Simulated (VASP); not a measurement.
B3As4, 7 atoms in the cell. Symmetry: Im-3m, No. 229, cubic system. The conventional cell has a = 5.814 Å, b = 5.814 Å, c = 5.814 Å, α = 90.00°, β = 90.00°, γ = 90.00°. Within 3.3 Å of B (site symmetry 4/mmm) lie 8 As at 2.52 Å and 4 B at 2.91 Å. Within 3.3 Å of As (site symmetry -3m) lie 6 B at 2.52 Å and 6 As at 2.91 Å. The cell was generated, and may not be a known phase.

| Item | Value |
| --- | --- |
| Program | VASP 6.6.1 |
| Task | single point |
| Functional | PBE |
| Potentials or basis | VASP PAW PBE potentials, release 64 (B, As) |
| Cutoff | 500 eV |
| k mesh | 4 × 4 × 4 |
| Occupations | gaussian, width 0.2 eV |
| Spin | no spin polarisation |
| Dipole correction | no |
| Further INCAR settings | ALGO = Normal; EDIFF = 1e-06; NBANDS = 24 |

Potentials or basis: VASP PAW PBE potentials, release 64 (B, As).

Run with:

```bash
$ cat potpaw_PBE.64/B/POTCAR potpaw_PBE.64/As/POTCAR > POTCAR
$ mpirun -np 1 vasp_std > vasp.out
```

Hardware: 1 thread of Intel(R) Xeon(R) Processor (Emerald Rapids), with other jobs on the host.

Question: Estimate the wall time of this run.

Answer: Run time: 26 s on 1 thread of Intel(R) Xeon(R) Processor (Emerald Rapids), with other jobs on the host, peak memory 0.24 GiB. Counts: scf iterations 12, k points 8.
